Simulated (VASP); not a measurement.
# SnO2 (R-3m) in VASP: a series of runs

SnO2 is run at these levels: LDA; tasks: single point.

All numbers are computed with VASP 6.6.1; they aren't measurements. Logs are shortened: lines on timing, memory, paths and dates and some standing lists are left out, and cuts for length are marked.

### 1 The cell of the first run

The structure is trigonal, space group R-3m (No. 166). The conventional cell has a = 3.234 Å, b = 3.234 Å, c = 14.402 Å, α = 90.00°, β = 90.00°, γ = 120.00°. Sn (site symmetry -3m) has 6 O at 2.13 Å within 2.8 Å. O (site symmetry 3m) has 3 Sn at 2.13 Å and 3 O at 2.76 Å within 2.8 Å.

### 2 Single point, LDA

Input file INCAR:

```
SYSTEM = SnO2
PREC = Accurate
ENCUT = 600
EDIFF = 1E-6
ISMEAR = 1
SIGMA = 0.1
LREAL = .FALSE.
LASPH = .TRUE.
NELM = 120
ALGO = Normal
ISIF = 2
LWAVE = .FALSE.
LCHARG = .TRUE.
LELF = .TRUE.
LVHAR = .TRUE.
NBANDS = 20
GGA_COMPAT = .FALSE.
```

Input file KPOINTS:

```
regular mesh
0
G
  8 8 8
  0 0 0
```

Input file POSCAR:

```
SnO2
1.0
    1.6170930000      0.9336290000      4.8005930000
   -1.6170930000      0.9336290000      4.8005930000
    0.0000000000     -1.8672580000      4.8005930000
Sn O
1 2
Direct
    0.5000000000      0.5000000000      0.5000000000
    0.2371700000      0.2371700000      0.2371700000
    0.7628300000      0.7628300000      0.7628300000
```

Potentials or basis: VASP PAW LDA potentials, release 64 (Sn_d, O).

Started as:

```bash
cat potpaw_LDA.64/Sn_d/POTCAR potpaw_LDA.64/O/POTCAR > POTCAR
mpirun -np 1 vasp_std > vasp.out
```

OUTCAR:

```text
SYSTEM = SnO2
   PREC = Accurate
   ENCUT = 600
   EDIFF = 1E-6
   ISMEAR = 1
   LREAL = .FALSE.
   LASPH = .TRUE.
   NELM = 120
   ISIF = 2

 ion  position               nearest neighbor table
   1  0.500  0.500  0.500-   2 2.13   3 2.13   2 2.13   2 2.13   3 2.13   3 2.13
   2  0.237  0.237  0.237-   1 2.13   1 2.13   1 2.13
   3  0.763  0.763  0.763-   1 2.13   1 2.13   1 2.13

  LATTYP: Found a trigonal (rhomboedric) cell.
 ALAT       =     5.1509558367
 COS(alpha) =     0.8028828836

  Lattice vectors:

 A1 = (   1.6170930000,   0.9336290000,   4.8005930000)
 A2 = (  -1.6170930000,   0.9336290000,   4.8005930000)
 A3 = (   0.0000000000,  -1.8672580000,   4.8005930000)

Analysis of symmetry for initial positions (statically):
=====================================================================
 Subroutine PRICEL returns:
 Original cell was already a primitive cell.

 Routine SETGRP: Setting up the symmetry group for a
 trigonal (rhombohedral) supercell.

 Subroutine GETGRP returns: Found 12 space group operations
 (whereof 12 operations were pure point group operations)
 out of a pool of 12 trial point group operations.

The static configuration has the point symmetry D_3d.

Analysis of symmetry for dynamics (positions and initial velocities):
=====================================================================
 Subroutine PRICEL returns:
 Original cell was already a primitive cell.

 Routine SETGRP: Setting up the symmetry group for a
 trigonal (rhombohedral) supercell.

 Subroutine GETGRP returns: Found 12 space group operations
 (whereof 12 operations were pure point group operations)
 out of a pool of 12 trial point group operations.

The dynamic configuration has the point symmetry D_3d.

 Subroutine INISYM returns: Found 12 space group operations
 (whereof 12 operations are pure point group operations),
 and found     1 'primitive' translations

----------------------------------------------------------------------------------------

                                     Primitive cell

  volume of cell :      43.4866

  direct lattice vectors                    reciprocal lattice vectors
     1.617093000  0.933629000  4.800593000     0.309196812  0.178514878  0.069435866
    -1.617093000  0.933629000  4.800593000    -0.309196812  0.178514878  0.069435866
     0.000000000 -1.867258000  4.800593000     0.000000000 -0.357029755  0.069435866

  length of vectors
     5.150955837  5.150955837  5.150955794     0.363719080  0.363719080  0.363719103

  position of ions in fractional coordinates (direct lattice)
     0.500000000  0.500000000  0.500000000
     0.237170000  0.237170000  0.237170000
     0.762830000  0.762830000  0.762830000

  ion indices of the primitive-cell ions
   primitive index   ion index
                 1           1
                 2           2
                 3           3

----------------------------------------------------------------------------------------

 KPOINTS: regular mesh

Automatic generation of k-mesh.
 Grid dimensions read from file:
 generate k-points for:    8    8    8

 Generating k-lattice:

  Cartesian coordinates                     Fractional coordinates (reciprocal lattice)
     0.038649601  0.022314360  0.008679483     0.125000000  0.000000000  0.000000000
    -0.038649601  0.022314360  0.008679483     0.000000000  0.125000000  0.000000000
     0.000000000 -0.044628719  0.008679483     0.000000000  0.000000000  0.125000000

  Length of vectors
     0.045464885  0.045464885  0.045464888

  Shift w.r.t. Gamma in fractional coordinates (k-lattice)
     0.000000000  0.000000000  0.000000000

 Subroutine IBZKPT returns following result:
 ===========================================

 Found     65 irreducible k-points:

 Following reciprocal coordinates:
            Coordinates               Weight
  0.000000  0.000000  0.000000      1.000000
  0.125000  0.000000  0.000000      6.000000
  0.250000  0.000000  0.000000      6.000000
  0.375000 -0.000000 -0.000000      6.000000
  0.500000  0.000000  0.000000      3.000000
  0.125000  0.125000  0.000000      6.000000
[... 16 lines left out ...]
  0.250000  0.125000  0.125000      6.000000
  0.375000  0.125000  0.125000      6.000000
 [... further k-points ...]
   k-points           NKPTS =     65   k-points in BZ     NKDIM =     65   number of bands    NBANDS=     20
   number of dos      NEDOS =    301   number of ions     NIONS =      3
   total plane-waves  NPLWV =  74088
   dimension x,y,z NGX =    42 NGY =   42 NGZ =   42
   dimension x,y,z NGXF=    84 NGYF=   84 NGZF=   84
   ions per type =               1   2
   NGX,Y,Z   is equivalent  to a cutoff of  13.56, 13.56, 13.56 a.u.
   NGXF,Y,Z  is equivalent  to a cutoff of  27.11, 27.11, 27.11 a.u.
 SYSTEM =  SnO2
   PREC   = accura    normal or accurate (medium, high low for compatibility)
   ISTART =      0    job   : 0-new  1-cont  2-samecut
   ICHARG =      2    charge: 1-file 2-atom 10-const
   ISPIN  =      1    spin polarized calculation?
   LNONCOLLINEAR =      F non collinear calculations
   LSORBIT =      F    spin-orbit coupling
   LASPH  =      T    aspherical Exc in radial PAW
   ENCUT  =  600.0 eV  44.10 Ry    6.64 a.u.  10.29 10.29 10.29*2*pi/ulx,y,z
   NELM   =    120;   NELMIN=  2; NELMDL= -5     # of ELM steps
   EDIFF  = 0.1E-05   stopping-criterion for ELM
   LREAL  =      F    real-space projection
   EDIFFG = 0.1E-04   stopping-criterion for IOM
   NSW    =      0    number of steps for IOM
   IBRION =     -1    ionic relax: 0-MD 1-quasi-New 2-CG
   NFREE  =      0    steps in history (QN), initial steepest desc. (CG)
   ISIF   =      2    stress and relaxation
   ISYM   =      2    0-nonsym 1-usesym 2-fastsym
   POTIM  = 0.5000    time-step for ionic-motion
   TEBEG  =    0.0;   TEEND  =   0.0 temperature during run
   PSTRESS=    0.0 pullay stress
   NELECT =      26.0000    total number of electrons
   NUPDOWN=      -1.0000    fix difference up-down
   EMIN   =  10.00;   EMAX   =-10.00  energy-range for DOS
   EFERMI =   0.00;   METHOD = LEGACY
   ISMEAR =     1;   SIGMA  =   0.10  broadening in eV -4-tet -1-fermi 0-gaus
   EFERMI_NEDOS =   21; number of points for ismear=-14 and -15
   IALGO  =     38    algorithm
   IMIX   =      4    mixing-type and parameters
     AMIX     =   0.40;   BMIX     =  1.00
     AMIX_MAG =   1.60;   BMIX_MAG =  1.00
  volume/ion in A,a.u.               =      14.50        97.82
  Fermi-wavevector in a.u.,A,eV,Ry     =   1.379158  2.606231 25.879338  1.902078
  Thomas-Fermi vector in A             =   2.504154
   LORBIT       =      0    0 simple, 1 ext, 2 COOP (PROOUT), +10 PAW based schemes
   GGA     = CA    functional components
   LHFCALC =     F    Hartree Fock is set to
   AEXX    =    0.0000 exact exchange contribution
   IVDW    =     0    specifies the selected vdW correction
   LEPSILON=     F    determine dielectric tensor
   LRPA    =     F    only Hartree local field effects (RPA)
 non-spin polarized calculation
 Methfessel and Paxton  Order N= 1 SIGMA  =   0.10
  energy-cutoff  :      600.00
  volume of cell :       43.49
 maximum number of plane-waves:      1468
 NGX is ok and might be reduce to    42

 number of electron      26.0000002 magnetization

 Free energy of the ion-electron system (eV)
  ---------------------------------------------------
  ext. energy  EPLUGINS =         0.00000000
  ---------------------------------------------------
  free energy    TOTEN  =       -20.44007185 eV

  energy without entropy =      -20.44249629  energy(sigma->0) =      -20.44087999

 E-fermi :   3.0333     XC(G=0): -10.5620

 val. band max:        2.9852134915   @ k =  -0.1250   0.2500   0.1250
 cond. band min:       4.7584013377   @ k =   0.0000   0.0000   0.0000
 fundamental gap:      1.7731878462
 Fermi energy:         3.0333052830

 k-point     1 :       0.0000    0.0000    0.0000
  band No.  band energies     occupation
      1     -16.9077      2.00000
      2     -16.7215      2.00000
      3     -16.7215      2.00000
      4     -16.5244      2.00000
      5     -16.5244      2.00000
      6     -14.7395      2.00000
[... 12 lines left out ...]
     19      19.9108      0.00000
     20      19.9119      0.00000

 k-point     2 :       0.1250    0.0000    0.0000
  band No.  band energies     occupation
      1     -16.8780      2.00000
      2     -16.8056      2.00000
      3     -16.6897      2.00000
      4     -16.5529      2.00000
      5     -16.5246      2.00000
      6     -14.6217      2.00000
[... 12 lines left out ...]
     19      17.6029      0.00000
     20      19.9962      0.00000

 k-point     3 :       0.2500    0.0000    0.0000
  band No.  band energies     occupation
      1     -17.1284      2.00000
      2     -16.7015      2.00000
      3     -16.6343      2.00000
      4     -16.5818      2.00000
      5     -16.5019      2.00000
      6     -14.2569      2.00000
[... 12 lines left out ...]
     19      16.0596      0.00000
     20      19.6746      0.00000

 k-point     4 :       0.3750   -0.0000   -0.0000
  band No.  band energies     occupation
      1     -17.3718      2.00000
      2     -16.6680      2.00000
      3     -16.6213      2.00000
      4     -16.5275      2.00000
      5     -16.4346      2.00000
      6     -13.7477      2.00000
[... 12 lines left out ...]
     19      15.4497      0.00000
     20      17.4203      0.00000

 k-point     5 :       0.5000    0.0000    0.0000
  band No.  band energies     occupation
      1     -17.4647      2.00000
      2     -16.6764      2.00000
      3     -16.6231      2.00000
      4     -16.4875      2.00000
      5     -16.3987      2.00000
      6     -13.4708      2.00000
[... 12 lines left out ...]
     19      15.8678      0.00000
     20      16.0829      0.00000
[... 353 lines left out ...]
      6     -13.5005      2.00000
[... 12 lines left out ...]
     19      15.3355      0.00000
     20      19.2976      0.00000

 k-point    22 :       0.1250    0.1250    0.1250
  band No.  band energies     occupation
      1     -16.9078      2.00000
      2     -16.7214      2.00000
      3     -16.7214      2.00000
      4     -16.5244      2.00000
      5     -16.5244      2.00000
      6     -14.7250      2.00000
[... 12 lines left out ...]
     19      19.7727      0.00000
     20      19.9434      0.00000

 k-point    23 :       0.2500    0.1250    0.1250
  band No.  band energies     occupation
      1     -16.8784      2.00000
      2     -16.8060      2.00000
      3     -16.6896      2.00000
      4     -16.5530      2.00000
      5     -16.5246      2.00000
      6     -14.5981      2.00000
[... 12 lines left out ...]
     19      17.5852      0.00000
     20      20.0308      0.00000

 k-point    24 :       0.3750    0.1250    0.1250
  band No.  band energies     occupation
      1     -17.1298      2.00000
      2     -16.7023      2.00000
      3     -16.6343      2.00000
      4     -16.5819      2.00000
      5     -16.5020      2.00000
      6     -14.2268      2.00000
[... 12 lines left out ...]
     19      16.0108      0.00000
     20      18.9547      0.00000

 [... further k-points ...]

------------------------ aborting loop because EDIFF is reached ----------------------------------------

  FORCE on cell =-STRESS in cart. coord.  units (eV):
  Direction    XX          YY          ZZ          XY          YZ          ZX
  --------------------------------------------------------------------------------------
  -------------------------------------------------------------------------------------
  Total       -2.5184044     -2.5184040     -1.9848864      0.0000000     -0.0000000      0.0000000
  in kB      -92.7856019    -92.7855862    -73.1291930      0.0000000     -0.0000000      0.0000000
  external PRESSURE =     -86.2334603 kB  Pullay stress =       0.0000000 kB

 VOLUME and BASIS-vectors are now :
 -----------------------------------------------------------------------------
  energy-cutoff  :      600.00
  volume of cell :       43.49
      direct lattice vectors                 reciprocal lattice vectors
     1.617093000  0.933629000  4.800593000     0.309196812  0.178514878  0.069435866
    -1.617093000  0.933629000  4.800593000    -0.309196812  0.178514878  0.069435866
     0.000000000 -1.867258000  4.800593000     0.000000000 -0.357029755  0.069435866

 POSITION                                       TOTAL-FORCE (eV/Angst)
 -----------------------------------------------------------------------------------
      0.00000      0.00000      7.20089         0.000000     -0.000000      0.000000
      0.00000      0.00000      3.41567         0.000000      0.000000     -0.618249
      0.00000      0.00000     10.98611         0.000000     -0.000000      0.618249
 -----------------------------------------------------------------------------------
    total drift:                                0.000000      0.000000     -0.000000

  FREE ENERGIE OF THE ION-ELECTRON SYSTEM (eV)
  ---------------------------------------------------
  free  energy   TOTEN  =       -20.4400718473 eV

  energy  without entropy=      -20.4424962886  energy(sigma->0) =      -20.44087999
```

It used 160 s of CPU time on 1 thread of Intel Xeon 8481C (shared host).

Results:

```yaml
Free_energy: -20.4401 eV
Pressure: -8.6 GPa
Largest_force: 0.618 eV/Å
Band_gap_on_the_k_mesh: 1.77 eV (least direct gap 1.90 eV)
```

Forces in eV/Å, atoms in the order of the input:
```
Sn   0.000  0.000  0.000
O    0.000  0.000 -0.618
O    0.000  0.000  0.618
```

Caveat: the cell stands under tension; spin-orbit coupling is left out, which moves the levels of the heavy elements. A k mesh can miss the band edges.

### 3 Single point, LDA

Input file INCAR:

```
  PREC = Accurate
  ENCUT = 600
  EDIFF = 1E-6
  ISMEAR = 1
  SIGMA = 0.1
  LREAL = F
  LASPH = T
  NELM = 120
  ALGO = Normal
  ISIF = 2
  LWAVE = F
  LCHARG = F
  GGA = CA
  NBANDS = 20
  GGA_COMPAT = F
```

Input file KPOINTS:

```
regular mesh
0
Gamma
  8 8 8
```

POSCAR is that of step 2.

Potentials or basis: VASP PAW LDA potentials, release 64 (Sn_d, O).

Started as:

```bash
cat potpaw_LDA.64/Sn_d/POTCAR potpaw_LDA.64/O/POTCAR > POTCAR
mpirun -np 1 vasp_std > vasp.out
```

Wall time 2.8 min (1 thread of Intel Xeon (Emerald Rapids), shared host); peak memory 0.25 GiB.

It converged, with:

```yaml
Free_energy: -20.4401 eV
Pressure: -8.6 GPa
Largest_force: 0.618 eV/Å
Band_gap_on_the_k_mesh: 1.77 eV (least direct gap 1.90 eV)
```

Forces on the atoms (eV/Å):
```
Sn   0.000  0.000  0.000
O    0.000  0.000 -0.618
O    0.000  0.000  0.618
```

Stress tensor (GPa, compression positive):
```
-9.28  0.00  0.00
 0.00 -9.28  0.00
 0.00  0.00 -7.31
```

Levels at points of the mesh, in eV from the valence-band top:
```
           k point  band 9  band 10  band 11  band 12  band 13  band 14  band 15  band 16  band 17  band 18
(0.00, 0.00, 0.00)   -1.30    -1.30    -0.90    -0.90    -0.12     1.77     5.50    10.75    10.75    11.31
(0.50, 0.00, 0.00)   -4.19    -2.98    -1.48    -0.61    -0.57     5.14     7.50     9.77    12.08    12.41
(0.50, 0.50, 0.00)   -4.42    -3.08    -1.14    -0.47    -0.02     4.86     6.68    10.47    10.96    12.30
(0.50, 0.50, 0.50)   -1.36    -1.36    -1.32    -0.85    -0.85     3.06     5.46    10.92    10.92    11.76
```

Caveat: the cell stands under tension; spin-orbit coupling is left out, which moves the levels of the heavy elements. A k mesh can miss the band edges.
